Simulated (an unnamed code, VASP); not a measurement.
Two plane-wave programs on LiSi2

The input INCAR:

```
PREC     = Accurate       # precision mode
ENCUT    = 520            # plane-wave cutoff, eV
EDIFF    = 1E-6           # SCF threshold, eV
ISMEAR   = 0              # smearing method
SIGMA    = 0.1            # smearing width, eV
LREAL    = F              # projectors in reciprocal space
LASPH    = T              # aspherical terms in the spheres
NELM     = 80             # most SCF steps
ALGO     = Normal         # electronic algorithm
ISIF     = 2              # what is computed and relaxed
LWAVE    = F              # write WAVECAR
LCHARG   = T              # write CHGCAR
GGA      = PE             # functional
LELF     = T              # ELF
LVHAR    = T            
NBANDS   = 20             # bands
```

Contents of KPOINTS:

```
regular mesh
0
Gamma
  4 4 6
```

POSCAR

```
LiSi2
1.0
    4.3492007633      0.0000000000      0.0000000000
    0.0000000000      5.3081659678      0.0000000000
    0.0000000000      0.0000000000      3.3137140496
Li Si
2 4
Direct
    0.0000000000      0.0000000000      0.0000000000
    0.5000000000      0.5000000000      0.5000000000
    0.2004000000      0.3787000000      0.0000000000
    0.7996000000      0.6213000000      0.0000000000
    0.7004000000      0.1213000000      0.5000000000
    0.2996000000      0.8787000000      0.5000000000
```

Input for the unnamed code:

```yaml
crystal:
  lattice:
    - [4.3492007633, 0.0, 0.0]
    - [0.0, 5.3081659678, 0.0]
    - [0.0, 0.0, 3.3137140496]
  atoms:
    - { symbol: Li, position: [0.0, 0.0, 0.0] }
    - { symbol: Li, position: [0.5, 0.5, 0.5] }
    - { symbol: Si, position: [0.2004, 0.3787, 0.0] }
    - { symbol: Si, position: [0.7996, 0.6213, 0.0] }
    - { symbol: Si, position: [0.7004, 0.1213, 0.5] }
    - { symbol: Si, position: [0.2996, 0.8787, 0.5] }
basis:
  ecutwfc: 420
kpoints:
  mp_grid: { grid: [4, 4, 6] }
hamiltonian:
  xc: pbe
scf:
  occupations: { method: gaussian, width: 0.1 }
  lower_state_search: "off"
output:
  forces: true
  stress: true
  eigenvalues: true
```

Alike in both runs: task single point; functional PBE; k mesh 4 × 4 × 6; occupations gaussian, width 0.1 eV; no spin polarisation.

|  | VASP | unnamed code |
| --- | --- | --- |
| version | VASP 6.6.1 | unnamed code |
| potentials or method | VASP PAW PBE potentials, release 64 (Li_sv, Si) | scalar-relativistic, plane waves, PAW |
| plane-wave cutoff (eV) | 520 | 420 |
| valence electrons in the cell | 22 | 22 |

|  | VASP | unnamed code | unnamed code less VASP |
| --- | --- | --- | --- |
| gap on the k mesh at the Fermi level (eV) | none | none | - |
| rms of the force components (eV/Å) | 0.751 | 0.761 | +0.0104 |

Atom by atom the forces differ by 0.010 eV/Å (rms over components). A gap of «none» marks a metal or a gap that the smearing closes.

The k mesh is coarse, so the values compare programs but aren't converged. Noted on VASP's run: the cutoff is under 1.25 times that of the potentials, so the pressure is a little rough.

Cost of the runs:

|  | unnamed code | VASP |
| --- | --- | --- |
| wall time | 3.1 s | not given |
| run on | 1 thread | 1 core |
| processor | Arm Neoverse V1 | Intel Xeon 8259CL |
| launch command | `dft run input.yaml --threads 1 --pin off --max-ram 2560MiB --backend cpu --events-out ev --progress --plain --runs-dir out` | `mpirun -np 1 vasp_std > vasp.out` |

Each run was timed once on a shared host, so it is rough. A time includes anything else that the run computed. The unnamed code was a development build. These times show the scale of the cost.
